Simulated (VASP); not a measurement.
Here is a VASP 6.6.1 calculation.

INCAR

```
SYSTEM = Ca16F31
PREC = Accurate
ENCUT = 520
EDIFF = 1E-6
ISMEAR = -1
SIGMA = 0.01
LREAL = Auto
LASPH = .True.
NELM = 100
ALGO = Normal
ISIF = 2
LWAVE = .False.
LCHARG = .True.
GGA = PE
LELF = .True.
LVHAR = .True.
NBANDS = 218
NELECT = 376.0
LUSENCCL = .False.
```

KPOINTS

```
Automatic mesh
0
Gamma
  3 3 3
  0 0 0
```

POSCAR

```
Ca16F31
1.0
   -5.9290983300      3.5636170700      6.9917818600
    5.9290983300     -3.5636170700      6.9917818600
    5.9290983300      3.5636170700     -6.9917818600
Ca F
16 31
Direct
    0.5690703850      0.5686052250      0.2495348400
    0.0690703850      0.0686052250      0.2495348400
    0.0690703850      0.5686052250      0.7495348400
    0.5690703850      0.0686052250      0.7495348400
    0.4309296150      0.4313947750      0.7504651600
    0.9309296150      0.9313947750      0.7504651600
    0.9309296150      0.4313947750      0.2504651600
    0.4309296150      0.9313947750      0.2504651600
    0.4309296150      0.6804644550      0.4995348400
    0.9309296150      0.1804644550      0.4995348400
    0.9309296150      0.6804644550      0.9995348400
    0.4309296150      0.1804644550      0.9995348400
    0.5690703850      0.3195355450      0.5004651600
    0.0690703850      0.8195355450      0.5004651600
    0.0690703850      0.3195355450      0.0004651600
    0.5690703850      0.8195355450      0.0004651600
    0.2078685950      0.3221607100      0.3642921150
    0.7078685950      0.8221607100      0.3642921150
    0.7078685950      0.3221607100      0.8642921150
    0.2078685950      0.8221607100      0.8642921150
    0.7921314050      0.6778392900      0.6357078850
    0.2921314050      0.1778392900      0.6357078850
    0.2921314050      0.6778392900      0.1357078850
    0.7921314050      0.1778392900      0.1357078850
    0.2921314050      0.6564235200      0.6142921150
    0.7921314050      0.1564235200      0.6142921150
    0.7921314050      0.6564235200      0.1142921150
    0.2921314050      0.1564235200      0.1142921150
    0.7078685950      0.3435764800      0.3857078850
    0.2078685950      0.8435764800      0.3857078850
    0.2078685950      0.3435764800      0.8857078850
    0.7078685950      0.8435764800      0.8857078850
    0.0882404750      0.0349851050      0.6967446300
    0.0882404750      0.5349851050      0.1967446300
    0.5882404750      0.0349851050      0.1967446300
    0.4117595250      0.4650148950      0.3032553700
    0.9117595250      0.9650148950      0.3032553700
    0.9117595250      0.4650148950      0.8032553700
    0.4117595250      0.9650148950      0.8032553700
    0.4117595250      0.1085041550      0.4467446300
    0.9117595250      0.6085041550      0.4467446300
    0.9117595250      0.1085041550      0.9467446300
    0.4117595250      0.6085041550      0.9467446300
    0.5882404750      0.8914958450      0.5532553700
    0.0882404750      0.3914958450      0.5532553700
    0.0882404750      0.8914958450      0.0532553700
    0.5882404750      0.3914958450      0.0532553700
```

Potentials or basis: VASP PAW PBE potentials, release 64 (Ca_sv, F).

The run is started by

```console
$ cat potpaw_PBE.64/Ca_sv/POTCAR potpaw_PBE.64/F/POTCAR > POTCAR
$ mpirun -np 1 vasp_std > vasp.out
```

Task: Predict the largest force.

Result: 1.718 eV/Å.

Forces on the atoms (eV/Å):
```
Ca  -0.115 -0.072  0.281
Ca   0.030  0.021 -0.125
Ca  -0.115  0.072  0.281
Ca   0.030 -0.021 -0.125
Ca   0.467  0.000 -1.500
Ca  -0.049  0.000  0.287
Ca   0.168  0.000 -0.479
Ca  -0.128  0.000  0.173
Ca   0.483 -1.032  0.945
Ca  -0.086  0.009 -0.132
Ca   0.483  1.032  0.945
Ca  -0.086 -0.009 -0.132
Ca  -1.701  0.000 -0.245
Ca   0.460  0.000  0.030
Ca  -0.549  0.000 -0.106
Ca   0.744  0.000 -0.053
F    0.356  0.631  0.697
F   -0.066  0.011 -0.085
F    0.356 -0.631  0.697
F   -0.066 -0.011 -0.085
F    0.199  0.000 -0.684
F    0.078  0.000  0.277
F    0.055  0.000 -0.224
F   -0.026  0.000  0.163
F   -0.790  0.595  0.217
F    0.245 -0.099  0.041
F   -0.790 -0.595  0.217
F    0.245  0.099  0.041
F    0.248  0.000 -0.121
F   -0.321  0.000 -0.121
F    0.182  0.000 -0.027
F   -0.791  0.000 -0.514
F   -0.015  0.000 -0.018
F    0.053  0.000  0.100
F   -0.023  0.000 -0.015
F    0.709  0.645 -0.417
F   -0.165 -0.022  0.014
F    0.709 -0.645 -0.417
F   -0.165  0.022  0.014
F    0.170  0.000  0.189
F   -0.081  0.000  0.061
F    0.116  0.000  0.033
F   -0.234  0.000  0.115
F   -0.037  0.032 -0.336
F   -0.074  0.139  0.239
F   -0.037 -0.032 -0.336
F   -0.074 -0.139  0.239
```

Caveat: the cell carries a net charge on a neutralising background, which shifts energy and pressure; the cell differs from its parent crystal (atoms taken out).

Run time: the PBE single point behind this (47 atoms in its input) needed 7.6 min of wall time on one NVIDIA H100 GPU, with one MPI rank of AMD EPYC 7R13 (Zen 3). The host and GPU were shared with other jobs, which can slow a run.
